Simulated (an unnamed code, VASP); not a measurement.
## Bi: VASP beside the unnamed code

File INCAR:

```
  ALGO = Normal
  EDIFF = 1E-7
  EDIFFG = -0.04
  ENCUT = 500
  GGA = PE
  GGA_COMPAT = False
  IBRION = 2
  ISIF = 3
  ISMEAR = 0
  LASPH = True
  LCHARG = False
  LREAL = False
  LWAVE = False
  NELM = 120
  NELMIN = 4
  NSW = 90
  PREC = Accurate
  SIGMA = 0.1
```

KPOINTS

```
k-points
0
Gamma
  6 6 6
```

The input POSCAR:

```
Bi
1.0
   -2.5278969300      2.5278969300      2.5278969300
    2.5278969300     -2.5278969300      2.5278969300
    2.5278969300      2.5278969300     -2.5278969300
Bi
3
Direct
    0.0000000000      0.5000000000      0.5000000000
    0.5000000000      0.0000000000      0.5000000000
    0.5000000000      0.5000000000      0.0000000000
```

Input for the unnamed code:

```yaml
crystal:
  lattice:
    - [-2.52789693, 2.52789693, 2.52789693]
    - [2.52789693, -2.52789693, 2.52789693]
    - [2.52789693, 2.52789693, -2.52789693]
  atoms:
    - { symbol: Bi, position: [0.0, 0.5, 0.5] }
    - { symbol: Bi, position: [0.5, 0.0, 0.5] }
    - { symbol: Bi, position: [0.5, 0.5, 0.0] }
basis:
  ecutwfc: 420
kpoints:
  mp_grid: { grid: [6, 6, 6] }
hamiltonian:
  xc: pbe
scf:
  occupations: { method: gaussian, width: 0.1 }
  lower_state_search: "off"
output:
  forces: true
  stress: true
  eigenvalues: true
relax:
  adjacent_minimum: "off"
  f_tol: 0.04
  max_steps: 70
  cell: { stress_tol: 0.4 }
```

Alike in both runs: task relaxation of cell and atoms; functional PBE; k mesh 6 × 6 × 6; occupations gaussian, width 0.1 eV; no spin polarisation.

```csv
,VASP,unnamed code
version,VASP 6.6.1,unnamed code
potentials or method,"VASP PAW PBE potentials, release 64 (Bi_d), cutoff 500 eV","scalar-relativistic, plane waves, PAW"
valence electrons in the cell,45,45
```

VASP gave:

| Property | Result |
| --- | --- |
| gap on the k mesh at the Fermi level, each at its own relaxed structure (eV) | none |
| relaxed volume (Å³/atom) | 40.30 |
| relaxed cell length with the largest relative difference (Å) | 5.395 |

Which values does the unnamed code return?

gap on the k mesh at the Fermi level, each at its own relaxed structure (eV): none; relaxed volume (Å³/atom): 40.94; relaxed cell length with the largest relative difference (Å): 5.424.

A gap of «none» marks a metal or a gap that the smearing closes.

Neither program's run includes spin-orbit coupling. Noted on VASP's run: the volume moved by over 15 %.

How long it took:

|  | VASP | unnamed code |
| --- | --- | --- |
| wall time | not given | 23 s |
| run on | 1 core | 1 thread |
| processor | Intel Xeon 6975P-C (Granite Rapids) | Intel Xeon at 2.7 GHz |
| launch command | `mpirun -np 1 vasp_std > vasp.out` | `dft run input.yaml --threads 1 --pin off --max-ram 2560MiB --backend cpu --events-out ev --progress --plain --runs-dir out` |

Each time is that of a single run on a shared host, so it is rough. The unnamed code's time covers its whole relaxation, of 11 steps. The unnamed code was a development build. These times show the scale of the cost.
